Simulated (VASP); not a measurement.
# NaGa2F3 (R-3m) in VASP: single point with PBE

Aim: the single point of NaGa2F3 with PBE.

Program: VASP 6.6.1. These are calculated values, not measurements. Logs are shortened: lines on timing, memory, paths and dates and some standing lists are left out, and cuts for length are marked.

## (1) The cell of the first run

The structure is trigonal, space group R-3m (No. 166). The conventional cell has a = 5.966 Å, b = 5.966 Å, c = 10.411 Å, α = 90.00°, β = 90.00°, γ = 120.00°. Within 3.2 Å of Na (site symmetry -3m) lie 6 F at 2.44 Å and 2 Ga at 3.09 Å. Ga (site symmetry 3m) has 3 F at 2.19 Å within 2.9 Å. Within 3.0 Å of F (site symmetry 2/m) lie 2 Ga at 2.19 Å and 2 Na at 2.44 Å and 4 F at 2.98 Å. Within 3.0 Å of F (site symmetry 2/m) lie 2 Ga at 2.19 Å and 2 Na at 2.44 Å and 4 F at 2.98 Å.

## (2) Single point, PBE

File INCAR:

```
ALGO = Normal ; EDIFF = 1E-6
ENCUT = 520 ; GGA = PE
ISIF = 2 ; ISMEAR = 0
LASPH = True ; LCHARG = False
LREAL = False ; LWAVE = False
NBANDS = 66 ; NELM = 100
PREC = Accurate ; SIGMA = 0.1
```

File KPOINTS:

```
k-points
0
Gamma
  4 4 4
```

File POSCAR:

```
NaGa2F3
1.0
   -2.9831453976      1.7223197983      3.4703311248
   -2.9831453976     -1.7223197983     -3.4703311248
    2.9831453976     -8.6115989916      3.4703311248
Na Ga F
2 4 6
Direct
    0.0000000000      0.0000000000      0.0000000000
    0.5000000000      1.0000000000      0.5000000000
    0.0554085207      0.2963943195      0.3518028402
    0.5554085207      0.2963943195      0.8518028402
    0.4445914792      0.7036056805      0.1481971597
    0.9445914792      0.7036056805      0.6481971598
    0.5000000000      0.0000000000      0.0000000000
    0.0000000000      0.0000000000      0.5000000000
    1.0000000000      0.5000000000      1.0000000000
    0.5000000000      0.5000000000      0.5000000000
    0.2500000000      1.0000000000      0.2500000000
    0.7500000000      1.0000000000      0.7500000000
```

Potentials or basis: VASP PAW PBE potentials, release 64 (Na_pv, Ga_d, F).

Run with:

```console
cat potpaw_PBE.64/Na_pv/POTCAR potpaw_PBE.64/Ga_d/POTCAR potpaw_PBE.64/F/POTCAR > POTCAR
mpirun -np 1 vasp_std > vasp.out
```

OUTCAR:

```text
EDIFF = 1E-6
   ENCUT = 520
   GGA = PE
   ISIF = 2
   ISMEAR = 0
   LASPH = True
   LREAL = False
   NELM = 100
   PREC = Accurate

 ion  position               nearest neighbor table
   1  0.000  0.000  0.000-
   2  0.500  0.000  0.500-
   3  0.055  0.296  0.352-  11 2.19   8 2.19  10 2.19
   4  0.555  0.296  0.852-  12 2.19   7 2.19   9 2.19
   5  0.445  0.704  0.148-   7 2.19   9 2.19  11 2.19
   6  0.945  0.704  0.648-  12 2.19  10 2.19   8 2.19
   7  0.500  0.000  0.000-   5 2.19   4 2.19
   8  0.000  0.000  0.500-   3 2.19   6 2.19
   9  0.000  0.500  0.000-   5 2.19   4 2.19
  10  0.500  0.500  0.500-   6 2.19   3 2.19
  11  0.250  0.000  0.250-   3 2.19   5 2.19
  12  0.750  0.000  0.750-   6 2.19   4 2.19

  LATTYP: Found a base centered monoclinic cell.
 ALAT       =     7.7484407731
 B/A-ratio  =     0.7699988901
 C/A-ratio  =     1.2621007451
 COS(beta)  =    -0.3225588059

  Lattice vectors:

 A1 = (  -2.9831453976,  -1.7223197983,  -3.4703311248)
 A2 = (   2.9831453976,  -1.7223197983,  -3.4703311248)
 A3 = (   0.0000000000,  -6.8892791933,   6.9406622496)

Analysis of symmetry for initial positions (statically):
=====================================================================
 Subroutine PRICEL returns following result:

  LATTYP: Found a trigonal (rhomboedric) cell.
 ALAT       =     4.8896564365
 COS(alpha) =     0.2555729463

  Lattice vectors:

 A1 = (  -2.9831453976,  -1.7223197983,  -3.4703311248)
 A2 = (   0.0000000000,   3.4446395967,  -3.4703311248)
 A3 = (   2.9831453976,  -1.7223197983,  -3.4703311248)

   2 primitive cells build up your supercell.

 Routine SETGRP: Setting up the symmetry group for a
 base centered monoclinic supercell.

 Subroutine GETGRP returns: Found  4 space group operations
 (whereof  4 operations were pure point group operations)
 out of a pool of  4 trial point group operations.

The static configuration has the point symmetry C_2h.

Analysis of symmetry for dynamics (positions and initial velocities):
=====================================================================
 Subroutine PRICEL returns following result:

  LATTYP: Found a trigonal (rhomboedric) cell.
 ALAT       =     4.8896564365
 COS(alpha) =     0.2555729463

  Lattice vectors:

 A1 = (  -2.9831453976,  -1.7223197983,  -3.4703311248)
 A2 = (   0.0000000000,   3.4446395967,  -3.4703311248)
 A3 = (   2.9831453976,  -1.7223197983,  -3.4703311248)

   2 primitive cells build up your supercell.

 Routine SETGRP: Setting up the symmetry group for a
 base centered monoclinic supercell.

 Subroutine GETGRP returns: Found  4 space group operations
 (whereof  4 operations were pure point group operations)
 out of a pool of  4 trial point group operations.

The dynamic configuration has the point symmetry C_2h.

 Subroutine INISYM returns: Found  4 space group operations
 (whereof  4 operations are pure point group operations),
 and found     2 'primitive' translations

----------------------------------------------------------------------------------------

                                     Primitive cell

  volume of cell :     106.9819

  direct lattice vectors                    reciprocal lattice vectors
    -2.983145398 -1.722319798 -3.470331125    -0.167608324 -0.096768711 -0.096052314
     0.000000000  3.444639597 -3.470331125     0.000000000  0.193537422 -0.096052314
     2.983145398 -1.722319798 -3.470331125     0.167608324 -0.096768711 -0.096052314

  length of vectors
     4.889656436  4.889656436  4.889656436     0.216061983  0.216061983  0.216061983

  position of ions in fractional coordinates (direct lattice)
     0.000000000  0.000000000  0.000000000
     0.296394320  0.296394320  0.296394320
     0.703605680  0.703605680  0.703605681
     1.000000000  1.000000000  0.500000000
     0.500000000  0.000000000  0.000000000
     1.000000000  0.500000000  1.000000000

  ion indices of the primitive-cell ions
   primitive index   ion index
                 1           1
                 2           3
                 3           6
                 4           7
                 5           9
                 6          11

----------------------------------------------------------------------------------------

 KPOINTS: k-points

Automatic generation of k-mesh.
 Grid dimensions read from file:
 generate k-points for:    4    4    4

 Generating k-lattice:

  Cartesian coordinates                     Fractional coordinates (reciprocal lattice)
    -0.041902081  0.000000000  0.036019618     0.250000000 -0.000000000  0.000000000
    -0.041902081 -0.024192178 -0.024013078    -0.000000000  0.250000000  0.000000000
     0.000000000 -0.024192178  0.012006539    -0.000000000  0.000000000  0.250000000

  Length of vectors
     0.055255744  0.054015496  0.027007748

  Shift w.r.t. Gamma in fractional coordinates (k-lattice)
     0.000000000  0.000000000  0.000000000

 Subroutine IBZKPT returns following result:
 ===========================================

 Found     24 irreducible k-points:

 Following reciprocal coordinates:
            Coordinates               Weight
  0.000000  0.000000  0.000000      1.000000
  0.250000  0.000000  0.000000      4.000000
  0.500000  0.000000  0.000000      2.000000
 -0.000000  0.250000 -0.000000      4.000000
  0.250000  0.250000 -0.000000      4.000000
  0.500000  0.250000  0.000000      4.000000
[... 16 lines left out ...]
 -0.250000  0.250000  0.500000      2.000000
  0.500000  0.500000  0.500000      1.000000
   k-points           NKPTS =     24   k-points in BZ     NKDIM =     24   number of bands    NBANDS=     66
   number of dos      NEDOS =    301   number of ions     NIONS =     12
   total plane-waves  NPLWV = 103680
   dimension x,y,z NGX =    36 NGY =   36 NGZ =   80
   dimension x,y,z NGXF=    72 NGYF=   72 NGZF=  160
   ions per type =               2   4   6
   NGX,Y,Z   is equivalent  to a cutoff of  12.24, 12.24, 13.64 a.u.
   NGXF,Y,Z  is equivalent  to a cutoff of  24.48, 24.48, 27.28 a.u.
 SYSTEM =  unknown system
   PREC   = accura    normal or accurate (medium, high low for compatibility)
   ISTART =      0    job   : 0-new  1-cont  2-samecut
   ICHARG =      2    charge: 1-file 2-atom 10-const
   ISPIN  =      1    spin polarized calculation?
   LNONCOLLINEAR =      F non collinear calculations
   LSORBIT =      F    spin-orbit coupling
   LASPH  =      T    aspherical Exc in radial PAW
   ENCUT  =  520.0 eV  38.22 Ry    6.18 a.u.   9.09  9.09 18.13*2*pi/ulx,y,z
   NELM   =    100;   NELMIN=  2; NELMDL= -5     # of ELM steps
   EDIFF  = 0.1E-05   stopping-criterion for ELM
   LREAL  =      F    real-space projection
   EDIFFG = 0.1E-04   stopping-criterion for IOM
   NSW    =      0    number of steps for IOM
   IBRION =     -1    ionic relax: 0-MD 1-quasi-New 2-CG
   NFREE  =      0    steps in history (QN), initial steepest desc. (CG)
   ISIF   =      2    stress and relaxation
   ISYM   =      2    0-nonsym 1-usesym 2-fastsym
   POTIM  = 0.5000    time-step for ionic-motion
   TEBEG  =    0.0;   TEEND  =   0.0 temperature during run
   PSTRESS=    0.0 pullay stress
   NELECT =     108.0000    total number of electrons
   NUPDOWN=      -1.0000    fix difference up-down
   EMIN   =  10.00;   EMAX   =-10.00  energy-range for DOS
   EFERMI =   0.00;   METHOD = LEGACY
   ISMEAR =     0;   SIGMA  =   0.10  broadening in eV -4-tet -1-fermi 0-gaus
   EFERMI_NEDOS =   21; number of points for ismear=-14 and -15
   IALGO  =     38    algorithm
   IMIX   =      4    mixing-type and parameters
     AMIX     =   0.40;   BMIX     =  1.00
     AMIX_MAG =   1.60;   BMIX_MAG =  1.00
  volume/ion in A,a.u.               =      17.83       120.32
  Fermi-wavevector in a.u.,A,eV,Ry     =   1.303475  2.463210 23.116930  1.699046
  Thomas-Fermi vector in A             =   2.434474
   LORBIT       =      0    0 simple, 1 ext, 2 COOP (PROOUT), +10 PAW based schemes
   GGA     = PE    functional components
   LHFCALC =     F    Hartree Fock is set to
   AEXX    =    0.0000 exact exchange contribution
   IVDW    =     0    specifies the selected vdW correction
   LEPSILON=     F    determine dielectric tensor
   LRPA    =     F    only Hartree local field effects (RPA)
 non-spin polarized calculation
 Gauss-broadening in eV      SIGMA  =   0.10
  energy-cutoff  :      520.00
  volume of cell :      213.96
 maximum number of plane-waves:      5789
   NGX = 19   NGY = 19   NGZ = 37

 number of electron     108.0000092 magnetization

 Free energy of the ion-electron system (eV)
  ---------------------------------------------------
  ext. energy  EPLUGINS =         0.00000000
  ---------------------------------------------------
  free energy    TOTEN  =       -48.36996941 eV

  energy without entropy =      -48.36996941  energy(sigma->0) =      -48.36996941

 E-fermi :   2.0808     XC(G=0):  -8.7325

 val. band max:        1.5690254300   @ k =   0.0000   0.0000   0.0000
 cond. band min:       3.3010781012   @ k =   0.5000   0.5000   0.5000
 fundamental gap:      1.7320526713
 Fermi energy:         2.0807997486

 k-point     1 :       0.0000    0.0000    0.0000
  band No.  band energies     occupation
      1     -22.2374      2.00000
      2     -22.0560      2.00000
      3     -21.9748      2.00000
      4     -21.9748      2.00000
      5     -21.9747      2.00000
      6     -21.9662      2.00000
[... 58 lines left out ...]
     65       7.5595      0.00000
     66       7.8378      0.00000

 k-point     2 :       0.2500    0.0000    0.0000
  band No.  band energies     occupation
      1     -22.2321      2.00000
      2     -22.1855      2.00000
      3     -22.1349      2.00000
      4     -22.0426      2.00000
      5     -21.9715      2.00000
      6     -21.9712      2.00000
[... 58 lines left out ...]
     65       7.7563      0.00000
     66       8.8104      0.00000

 k-point     3 :       0.5000    0.0000    0.0000
  band No.  band energies     occupation
      1     -22.2629      2.00000
      2     -22.2629      2.00000
      3     -22.1274      2.00000
      4     -22.1274      2.00000
      5     -21.9712      2.00000
      6     -21.9712      2.00000
[... 1438 lines left out ...]
     65       7.7565      0.00000
     66       8.3256      0.00000

 k-point    24 :       0.5000    0.5000    0.5000
  band No.  band energies     occupation
      1     -22.3761      2.00000
      2     -22.3072      2.00000
      3     -22.1663      2.00000
      4     -22.1655      2.00000
      5     -22.1654      2.00000
      6     -21.9712      2.00000
[... 58 lines left out ...]
     65       8.3010      0.00000
     66       8.7359      0.00000

------------------------ aborting loop because EDIFF is reached ----------------------------------------

  FORCE on cell =-STRESS in cart. coord.  units (eV):
  Direction    XX          YY          ZZ          XY          YZ          ZX
  --------------------------------------------------------------------------------------
  -------------------------------------------------------------------------------------
  Total        0.0232588      0.0197825      0.0432213      0.0000000     -0.0007939      0.0000000
  in kB        0.1741635      0.1481326      0.3236444      0.0000000     -0.0059448      0.0000000
  external PRESSURE =       0.2153135 kB  Pullay stress =       0.0000000 kB

 VOLUME and BASIS-vectors are now :
 -----------------------------------------------------------------------------
  energy-cutoff  :      520.00
  volume of cell :      213.96
      direct lattice vectors                 reciprocal lattice vectors
    -2.983145398  1.722319798  3.470331125    -0.167608324  0.000000000  0.144078470
    -2.983145398 -1.722319798 -3.470331125    -0.167608324 -0.096768711 -0.096052314
     2.983145398 -8.611598992  3.470331125     0.000000000 -0.096768711  0.048026157

 POSITION                                       TOTAL-FORCE (eV/Angst)
 -----------------------------------------------------------------------------------
      0.00000      0.00000      0.00000         0.000000     -0.000000      0.000000
      0.00000     -3.44464      3.47033         0.000000     -0.000000      0.000000
      0.00000     -3.44464      0.38457        -0.000000     -0.001341     -0.054103
      0.00000     -6.88928      3.85490        -0.000000     -0.001341     -0.054103
     -2.98315     -1.72232     -0.38457         0.000000      0.001341      0.054103
     -2.98315     -5.16696      3.08576         0.000000      0.001341      0.054103
     -1.49157      0.86116      1.73517         0.000000     -0.000000      0.000000
      1.49157     -4.30580      1.73517        -0.000000     -0.000000      0.000000
     -1.49157     -0.86116     -1.73517        -0.000000     -0.000000      0.000000
     -1.49157     -4.30580      1.73517        -0.000000     -0.000000      0.000000
      0.00000     -1.72232      1.73517         0.000000     -0.000000      0.000000
      0.00000     -5.16696      5.20550        -0.000000     -0.000000      0.000000
 -----------------------------------------------------------------------------------
    total drift:                               -0.000000     -0.000000      0.000000

  FREE ENERGIE OF THE ION-ELECTRON SYSTEM (eV)
  ---------------------------------------------------
  free  energy   TOTEN  =       -48.3699694082 eV

  energy  without entropy=      -48.3699694082  energy(sigma->0) =      -48.36996941
```

Wall time 9.2 min (1 thread of AMD EPYC 7R43 (Zen 3), shared host); peak memory 0.4 GiB.

Results:

| Quantity | Value |
| --- | --- |
| Free energy | -48.3700 eV |
| Pressure | 0.0 GPa |
| Largest force | 0.054 eV/Å |
| Band gap on the k mesh | 1.73 eV |

Forces on the atoms (eV/Å):
```
Na   0.000  0.000  0.000
Na   0.000  0.000  0.000
Ga   0.000 -0.001 -0.054
Ga   0.000 -0.001 -0.054
Ga   0.000  0.001  0.054
Ga   0.000  0.001  0.054
F    0.000  0.000  0.000
F    0.000  0.000  0.000
F    0.000  0.000  0.000
F    0.000  0.000  0.000
F    0.000  0.000  0.000
F    0.000  0.000  0.000
```
